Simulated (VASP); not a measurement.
Crystal: PtSe2.

```xyz
3
Lattice="3.7287 0.0000 0.0000 -1.8643 3.2291 0.0000 0.0000 0.0000 5.2772" Properties=species:S:1:pos:R:3 pbc="T T T"
Pt    0.0000    0.0000    0.0000
Se    0.0000    2.1527    1.2993
Se    1.8643    1.0764    3.9778
```

Base run:

* Program: VASP 6.6.1
* Functional: PBE
* Potentials or basis: VASP PAW PBE potentials, release 64 (Pt, Se)
* Cutoff: 500 eV
* k mesh: 6 × 6 × 4
* Occupations: fermi-dirac, width 0.02 eV
* Spin: no spin polarisation

Its results: band gap on the k mesh zero (bands 11 and 12 overlap by 0.15 eV); pressure 3.8 GPa; largest force 0.172 eV/Å.

The run is repeated on the same cell with these changes: functional from PBE to r2SCAN; cutoff from 500 eV to 550 eV. What comes out?

Band gap on the k mesh zero (bands 11 and 12 overlap by 0.02 eV); pressure 1.4 GPa; largest force 0.009 eV/Å.

Caveats: spin-orbit coupling is left out, which moves the levels of the heavy elements; the cell stands under pressure (at least some runs); the PAW data sets were made with another functional, which shifts forces and pressure a little (at least some runs).

Wall-clock times with 3 atoms in the input: PBE single point, 21 s on one MPI rank of Intel Xeon (Emerald Rapids); r2SCAN single point, 67 s on one MPI rank of Intel Xeon 8481C. Launch command: `mpirun -np 1 vasp_std > vasp.out`. This isn't a like-for-like benchmark. The hosts were shared with other jobs.
